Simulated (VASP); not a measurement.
# TbHgB4 (Immm) in VASP: notebook

TbHgB4 is run at these levels: PBE; tasks: relaxation of cell and atoms.

Program: VASP 6.6.1. These are calculated values, not measurements. Logs are shortened: lines on timing, memory, paths and dates and some standing lists are left out, and cuts for length are marked.

## (1) The cell of the first run

The structure is orthorhombic, space group Immm (No. 71). Conventional cell: a = 3.378 Å, b = 5.832 Å, c = 7.356 Å, α = 90.00°, β = 90.00°, γ = 90.00°. Within 3.5 Å of Tb (site symmetry mmm) lie 12 B at 2.68 Å and 4 Hg at 3.37 Å and 2 Tb at 3.38 Å. B (site symmetry m) has 3 B at 1.94 to 1.95 Å and 3 Hg at 2.68 Å and 3 Tb at 2.68 Å within 2.7 Å. Hg (site symmetry mmm) has 12 B at 2.68 Å and 4 Tb at 3.37 Å and 2 Hg at 3.38 Å within 3.5 Å.

The cell was generated, and may not be a known phase.

## (2) Relaxation of cell and atoms, PBE

Contents of INCAR:

```
SYSTEM = TbHgB4
PREC = Accurate ; ENCUT = 500
EDIFF = 1E-7 ; ISMEAR = 0
SIGMA = 0.2 ; LREAL = .FALSE.
LASPH = .TRUE. ; NELM = 200
ALGO = Normal ; ISIF = 3
LWAVE = .FALSE. ; LCHARG = .FALSE.
GGA = PE ; IBRION = 2
NSW = 36 ; EDIFFG = -0.08
GGA_COMPAT = .FALSE. ; NELMIN = 4
LMAXMIX = 6
```

Contents of KPOINTS:

```
Automatic mesh
0
G
  5 5 5
  0 0 0
```

Contents of POSCAR:

```
TbHgB4
1.0
   -1.6889733000      2.9159026900      3.6781681900
    1.6889733000     -2.9159026900      3.6781681900
    1.6889733000      2.9159026900     -3.6781681900
Tb B Hg
1 4 1
Direct
    0.5000000000      0.5000000000      0.0000000000
    0.0840604500      0.7502074900      0.3338529600
    0.4163545400      0.7502074900      0.6661470400
    0.9159395500      0.2497925100      0.6661470400
    0.5836454600      0.2497925100      0.3338529600
    0.0000000000      0.0000000000      0.0000000000
```

Potentials or basis: VASP PAW PBE potentials, release 64 (Tb_3, B, Hg), 4f in core.

Run with:

```console
> cat potpaw_PBE.64/Tb_3/POTCAR potpaw_PBE.64/B/POTCAR potpaw_PBE.64/Hg/POTCAR > POTCAR
> mpirun -np 1 vasp_std > vasp.out
```

OUTCAR:

```text
SYSTEM = TbHgB4
   PREC = Accurate
   ENCUT = 500
   EDIFF = 1E-7
   ISMEAR = 0
   LREAL = .FALSE.
   LASPH = .TRUE.
   NELM = 200
   ISIF = 3
   GGA = PE
   IBRION = 2
   NSW = 36
   EDIFFG = -0.08
   NELMIN = 4

 ion  position               nearest neighbor table
   1  0.500  0.500  0.000-   3 2.68   5 2.68   5 2.68   3 2.68   4 2.68   4 2.68   2 2.68   2 2.68
                             2 2.68   4 2.68   3 2.68   5 2.68   6 3.37   6 3.37   6 3.37   6 3.37
   2  0.084  0.750  0.334-   3 1.94   4 1.95   4 1.95   6 2.68   1 2.68   1 2.68   1 2.68   6 2.68
                             6 2.68
   3  0.416  0.750  0.666-   2 1.94   5 1.95   5 1.95   6 2.68   1 2.68   1 2.68   1 2.68   6 2.68
                             6 2.68
   4  0.916  0.250  0.666-   5 1.94   2 1.95   2 1.95   6 2.68   1 2.68   1 2.68   1 2.68   6 2.68
                             6 2.68
   5  0.584  0.250  0.334-   4 1.94   3 1.95   3 1.95   6 2.68   1 2.68   1 2.68   1 2.68   6 2.68
                             6 2.68
   6  0.000  0.000  0.000-   5 2.68   3 2.68   4 2.68   2 2.68   4 2.68   2 2.68   4 2.68   2 2.68
                             5 2.68   3 2.68   3 2.68   5 2.68   1 3.37   1 3.37   1 3.37   1 3.37

  LATTYP: Found a body centered orthorhombic cell.
 ALAT       =     3.3779466000
 B/A-ratio  =     1.7264350419
 C/A-ratio  =     2.1777538994

  Lattice vectors:

 A1 = (  -1.6889733000,   2.9159026900,   3.6781681900)
 A2 = (   1.6889733000,  -2.9159026900,   3.6781681900)
 A3 = (   1.6889733000,   2.9159026900,  -3.6781681900)

Analysis of symmetry for initial positions (statically):
=====================================================================
 Subroutine PRICEL returns:
 Original cell was already a primitive cell.

 Routine SETGRP: Setting up the symmetry group for a
 body centered orthorhombic supercell.

 Subroutine GETGRP returns: Found  8 space group operations
 (whereof  8 operations were pure point group operations)
 out of a pool of  8 trial point group operations.

The static configuration has the point symmetry D_2h.

Analysis of symmetry for dynamics (positions and initial velocities):
=====================================================================
 Subroutine PRICEL returns:
 Original cell was already a primitive cell.

 Routine SETGRP: Setting up the symmetry group for a
 body centered orthorhombic supercell.

 Subroutine GETGRP returns: Found  8 space group operations
 (whereof  8 operations were pure point group operations)
 out of a pool of  8 trial point group operations.

The dynamic configuration has the point symmetry D_2h.

 Subroutine INISYM returns: Found  8 space group operations
 (whereof  8 operations are pure point group operations),
 and found     1 'primitive' translations

----------------------------------------------------------------------------------------

                                     Primitive cell

  volume of cell :      72.4582

  direct lattice vectors                    reciprocal lattice vectors
    -1.688973300  2.915902690  3.678168190     0.000000000  0.171473486  0.135937231
     1.688973300 -2.915902690  3.678168190     0.296037836  0.000000000  0.135937231
     1.688973300  2.915902690 -3.678168190     0.296037836  0.171473486  0.000000000

  length of vectors
     4.988390576  4.988390576  4.988390576     0.218819760  0.325756552  0.342113368

  position of ions in fractional coordinates (direct lattice)
     0.500000000  0.500000000  0.000000000
     0.084060450  0.750207490  0.333852960
     0.416354540  0.750207490  0.666147040
     0.915939550  0.249792510  0.666147040
     0.583645460  0.249792510  0.333852960
     0.000000000  0.000000000  0.000000000

  ion indices of the primitive-cell ions
   primitive index   ion index
                 1           1
                 2           2
                 3           3
                 4           4
                 5           5
                 6           6

----------------------------------------------------------------------------------------

 KPOINTS: Automatic mesh

Automatic generation of k-mesh.
 Grid dimensions read from file:
 generate k-points for:    5    5    5

 Generating k-lattice:

  Cartesian coordinates                     Fractional coordinates (reciprocal lattice)
     0.000000000  0.034294697  0.027187446     0.200000000  0.000000000 -0.000000000
     0.059207567  0.000000000  0.027187446     0.000000000  0.200000000 -0.000000000
     0.059207567  0.034294697  0.000000000     0.000000000  0.000000000  0.200000000

  Length of vectors
     0.043763952  0.065151310  0.068422674

  Shift w.r.t. Gamma in fractional coordinates (k-lattice)
     0.000000000  0.000000000  0.000000000

 Subroutine IBZKPT returns following result:
 ===========================================

 Found     27 irreducible k-points:

 Following reciprocal coordinates:
            Coordinates               Weight
  0.000000  0.000000  0.000000      1.000000
  0.200000 -0.000000  0.000000      4.000000
  0.400000 -0.000000  0.000000      4.000000
  0.000000  0.200000  0.000000      4.000000
  0.200000  0.200000  0.000000      8.000000
  0.400000  0.200000  0.000000      8.000000
[... 16 lines left out ...]
 -0.400000 -0.200000  0.200000      4.000000
 -0.200000 -0.200000  0.200000      2.000000
 [... further k-points ...]
   k-points           NKPTS =     27   k-points in BZ     NKDIM =     27   number of bands    NBANDS=     20
   number of dos      NEDOS =    301   number of ions     NIONS =      6
   total plane-waves  NPLWV =  46656
   dimension x,y,z NGX =    36 NGY =   36 NGZ =   36
   dimension x,y,z NGXF=    72 NGYF=   72 NGZF=   72
   ions per type =               1   4   1
   NGX,Y,Z   is equivalent  to a cutoff of  12.00, 12.00, 12.00 a.u.
   NGXF,Y,Z  is equivalent  to a cutoff of  24.00, 24.00, 24.00 a.u.
 SYSTEM =  TbHgB4
   PREC   = accura    normal or accurate (medium, high low for compatibility)
   ISTART =      0    job   : 0-new  1-cont  2-samecut
   ICHARG =      2    charge: 1-file 2-atom 10-const
   ISPIN  =      1    spin polarized calculation?
   LNONCOLLINEAR =      F non collinear calculations
   LSORBIT =      F    spin-orbit coupling
   LASPH  =      T    aspherical Exc in radial PAW
   ENCUT  =  500.0 eV  36.75 Ry    6.06 a.u.   9.09  9.09  9.09*2*pi/ulx,y,z
   NELM   =    200;   NELMIN=  4; NELMDL= -5     # of ELM steps
   EDIFF  = 0.1E-06   stopping-criterion for ELM
   LREAL  =      F    real-space projection
   EDIFFG = -.8E-01   stopping-criterion for IOM
   NSW    =     36    number of steps for IOM
   IBRION =      2    ionic relax: 0-MD 1-quasi-New 2-CG
   NFREE  =      1    steps in history (QN), initial steepest desc. (CG)
   ISIF   =      3    stress and relaxation
   ISYM   =      2    0-nonsym 1-usesym 2-fastsym
   POTIM  = 0.5000    time-step for ionic-motion
   TEBEG  =    0.0;   TEEND  =   0.0 temperature during run
   PSTRESS=    0.0 pullay stress
   NELECT =      33.0000    total number of electrons
   NUPDOWN=      -1.0000    fix difference up-down
   EMIN   =  10.00;   EMAX   =-10.00  energy-range for DOS
   EFERMI =   0.00;   METHOD = LEGACY
   ISMEAR =     0;   SIGMA  =   0.20  broadening in eV -4-tet -1-fermi 0-gaus
   EFERMI_NEDOS =   21; number of points for ismear=-14 and -15
   IALGO  =     38    algorithm
   IMIX   =      4    mixing-type and parameters
     AMIX     =   0.40;   BMIX     =  1.00
     AMIX_MAG =   1.60;   BMIX_MAG =  1.00
  volume/ion in A,a.u.               =      12.08        81.50
  Fermi-wavevector in a.u.,A,eV,Ry     =   1.259555  2.380213 21.585342  1.586478
  Thomas-Fermi vector in A             =   2.393109
   LORBIT       =      0    0 simple, 1 ext, 2 COOP (PROOUT), +10 PAW based schemes
   GGA     = PE    functional components
   LHFCALC =     F    Hartree Fock is set to
   AEXX    =    0.0000 exact exchange contribution
   IVDW    =     0    specifies the selected vdW correction
   LEPSILON=     F    determine dielectric tensor
   LRPA    =     F    only Hartree local field effects (RPA)
 conjugate gradient relaxation of ions
 non-spin polarized calculation
 Gauss-broadening in eV      SIGMA  =   0.20
  energy-cutoff  :      500.00
  volume of cell :       72.46
 maximum number of plane-waves:      1863
   NGX = 19   NGY = 19   NGZ = 19

--------------------------------------- Ionic step        1  -------------------------------------------

 number of electron      33.0000002 magnetization

 Free energy of the ion-electron system (eV)
  ---------------------------------------------------
  ext. energy  EPLUGINS =         0.00000000
  ---------------------------------------------------
  free energy    TOTEN  =       -30.08257898 eV

  energy without entropy =      -30.04704555  energy(sigma->0) =      -30.06481227

------------------------ aborting loop because EDIFF is reached ----------------------------------------

  FORCE on cell =-STRESS in cart. coord.  units (eV):
  Direction    XX          YY          ZZ          XY          YZ          ZX
  --------------------------------------------------------------------------------------
  -------------------------------------------------------------------------------------
  Total       -5.3662302     -7.3296421      9.0158871      0.0000000      0.0000000      0.0000000
  in kB     -118.6567635   -162.0712436    199.3570777      0.0000000      0.0000000      0.0000000
  external PRESSURE =     -27.1236431 kB  Pullay stress =       0.0000000 kB
[... 225 lines left out ...]
  energy  without entropy=      -31.4903250905  energy(sigma->0) =      -31.50603747

--------------------------------------- Ionic step        7  -------------------------------------------

 number of electron      32.9999999 magnetization

 Free energy of the ion-electron system (eV)
  ---------------------------------------------------
  ext. energy  EPLUGINS =         0.00000000
  ---------------------------------------------------
  free energy    TOTEN  =       -31.54175238 eV

  energy without entropy =      -31.51183211  energy(sigma->0) =      -31.52679225

 E-fermi :   5.0068     XC(G=0): -11.7362

 val. band max:        4.9778069156   @ k =  -0.4000   0.4000   0.4000
 cond. band min:       5.0174236559   @ k =  -0.4000  -0.4000   0.2000
 fundamental gap:      0.0396167403
 Fermi energy:         5.0068258485

 k-point     1 :       0.0000    0.0000    0.0000
  band No.  band energies     occupation
      1     -16.8385      2.00000
      2     -16.6939      2.00000
      3     -16.1944      2.00000
      4      -6.8595      2.00000
      5      -4.1711      2.00000
      6      -3.0160      2.00000
[... 12 lines left out ...]
     19       9.4979      0.00000
[... 513 lines left out ...]
      4      -6.4745      2.00000
      5      -3.8964      2.00000
      6      -3.0718      2.00000
[... 12 lines left out ...]
     19       8.8412      0.00000
     20       9.1021      0.00000

 [... further k-points ...]
[... 5 lines left out ...]
  --------------------------------------------------------------------------------------
  -------------------------------------------------------------------------------------
  Total        0.3762585      0.1814666     -0.3561152     -0.0000000      0.0000000      0.0000000
  in kB        8.3751474      4.0392694     -7.9267787     -0.0000000      0.0000000      0.0000000
  external PRESSURE =       1.4958794 kB  Pullay stress =       0.0000000 kB
[... 21 lines left out ...]
  FREE ENERGIE OF THE ION-ELECTRON SYSTEM (eV)
  ---------------------------------------------------
  free  energy   TOTEN  =       -31.5417523804 eV

  energy  without entropy=      -31.5118321117  energy(sigma->0) =      -31.52679225

 reached required accuracy - stopping structural energy minimisation
```

It took 1.9 min on 1 thread of Intel Xeon Platinum 8559C (Emerald Rapids), shared host; peak memory 0.24 GiB.

Results:

```
Free energy                           : -31.5418 eV
Relaxed volume                        : 12.00 Å³/atom
Relaxed cell                          : a = 5.230 Å, b = 5.230 Å, c = 5.230 Å, α = 144.13°, β = 119.01°, γ = 72.82°
Space group after relaxing (to 0.1 Å) : Immm (No. 71)
Energy gained by relaxing             : 243.2 meV/atom
Ionic steps                           : 7
Pressure after relaxing               : 0.1 GPa
Largest force after relaxing          : 0.074 eV/Å
Band gap on the k mesh                : zero (an odd number of electrons rules out a gap without spin polarisation)
```

Forces in eV/Å, atoms in the order of the input:
```
Tb   0.000  0.000  0.000
B    0.000 -0.063 -0.040
B    0.000  0.063 -0.040
B    0.000  0.063  0.040
B    0.000 -0.063  0.040
Hg   0.000  0.000  0.000
```

Stress tensor (GPa, compression positive):
```
 0.84  0.00  0.00
 0.00  0.40  0.00
 0.00  0.00 -0.79
```

Step by step:
| step | energy change (eV) | largest force (eV/Å) | pressure (GPa) | volume (Å³) |
| --- | --- | --- | --- | --- |
| 1 | 0.0000 | 0.7980 | -2.71 | 72.46 |
| 2 | -1.0673 | 0.8000 | 3.13 | 69.98 |
| 3 | -1.2064 | 0.7703 | 7.87 | 68.53 |
| 4 | -1.3760 | 0.4187 | -3.55 | 74.17 |
| 5 | -1.3826 | 0.4807 | -1.89 | 73.19 |
| 6 | -1.4392 | 0.2457 | -0.91 | 72.60 |
| 7 | -1.4592 | 0.0743 | 0.15 | 71.98 |

Final structure:
```
Tb B Hg
1.0
    -1.61064    2.65425    4.20925
     1.61064   -2.65425    4.20925
     1.61064    2.65425   -4.20925
Tb B Hg
1 4 1
Direct
  0.50000 0.50000 0.00000
  0.08505 0.76653 0.31852
  0.44802 0.76653 0.68148
  0.91495 0.23347 0.68148
  0.55198 0.23347 0.31852
  0.00000 0.00000 0.00000
```

Caveat: the k points lie up to 0.42 Å⁻¹ apart in the final cell, too coarse for converged energies and pressures of a metal; spin-orbit coupling is left out, which moves the levels of the heavy elements; the 4f electrons are frozen in the core, so they carry no moment and show no levels; an odd number of electrons without spin polarisation forces a metal; a magnetic or distorted state may lie lower; the relaxation stopped at a loose force limit of 0.08 eV/Å, so its end isn't a converged minimum.

## (3) Relaxation of cell and atoms, PBE

This run uses another cell than the first one, of 14.83 Å³/atom.

Contents of INCAR:

```
SYSTEM = TbHgB4
ALGO = Normal ; EDIFF = 1E-7
EDIFFG = -0.08 ; ENCUT = 500
GGA = PE ; GGA_COMPAT = .FALSE.
IBRION = 2 ; ISIF = 3
ISMEAR = 0 ; LASPH = .TRUE.
LCHARG = .FALSE. ; LMAXMIX = 6
LREAL = .FALSE. ; LWAVE = .FALSE.
NELM = 200 ; NELMIN = 4
NSW = 36 ; PREC = Accurate
SIGMA = 0.2
```

Contents of KPOINTS:

```
k-points
0
G
  5 5 5
  0 0 0
```

Contents of POSCAR:

```
TbHgB4
1.0
   -2.4456195400      2.6676149100      3.4094126100
    2.4456195400     -2.6676149100      3.4094126100
    2.4456195400      2.6676149100     -3.4094126100
Tb B Hg
1 4 1
Direct
    0.5000000000      0.0000000000      0.5000000000
    0.7755544100      0.5946110100      0.8190566000
    0.7755544100      0.9564978100      0.1809434000
    0.2244455900      0.4053889900      0.1809434000
    0.2244455900      0.0435021900      0.8190566000
    0.5000000000      0.5000000000      0.0000000000
```

Potentials or basis: VASP PAW PBE potentials, release 64 (Tb_3, B, Hg), 4f in core.

Run with:

```console
> cat potpaw_PBE.64/Tb_3/POTCAR potpaw_PBE.64/B/POTCAR potpaw_PBE.64/Hg/POTCAR > POTCAR
> mpirun -np 1 vasp_std > vasp.out
```

Wall time 7.3 min (1 thread of Intel Xeon Platinum 8559C (Emerald Rapids), shared host); peak memory 0.25 GiB.

It converged, with:

```
Free energy                           : -30.8753 eV
Relaxed volume                        : 12.56 Å³/atom
Relaxed cell                          : a = 5.323 Å, b = 5.323 Å, c = 5.323 Å, α = 114.87°, β = 145.84°, γ = 75.64°
Space group after relaxing (to 0.1 Å) : Immm (No. 71)
Pressure after relaxing               : 0.1 GPa
Largest force after relaxing          : 0.049 eV/Å
Band gap on the k mesh                : zero (an odd number of electrons rules out a gap without spin polarisation)
```

Forces on the atoms (eV/Å):
```
Tb   0.000  0.000  0.000
B   -0.044  0.000  0.021
B    0.044  0.000  0.021
B    0.044  0.000 -0.021
B   -0.044  0.000 -0.021
Hg   0.000  0.000  0.000
```

Stress tensor (GPa, compression positive):
```
-0.15  0.00  0.00
 0.00  0.56  0.00
 0.00  0.00 -0.17
```

Final structure:
```
CELL_PARAMETERS angstrom
-2.86526 1.56352 4.20491
2.86526 -1.56352 4.20491
2.86526 1.56352 -4.20491
ATOMIC_POSITIONS crystal
Tb 0.50000 0.00000 0.50000
B 0.75194 0.58391 0.83197
B 0.75194 0.91997 0.16803
B 0.24806 0.41609 0.16803
B 0.24806 0.08003 0.83197
Hg 0.50000 0.50000 0.00000
```

Levels at points of the mesh, in eV from the Fermi level:
```tsv
k point	band 12	band 13	band 14	band 15	band 16	band 17	band 18	band 19	band 20
(0.00, 0.00, 0.00)	-4.01	-2.67	-1.99	-1.09	-1.04	0.68	1.26	5.42	5.88
```

Caveat: the volume moved by over 15 % at a fixed basis, so the end points are rough; spin-orbit coupling is left out, which moves the levels of the heavy elements; the 4f electrons are frozen in the core, so they carry no moment and show no levels; an odd number of electrons without spin polarisation forces a metal; a magnetic or distorted state may lie lower; the relaxation stopped at a loose force limit of 0.08 eV/Å, so its end isn't a converged minimum. Spin polarisation is off, so any magnetic state and its effect on volume and gap are missing.

The gap in the log of VASP goes by the Fermi energy; the results here count the filled bands.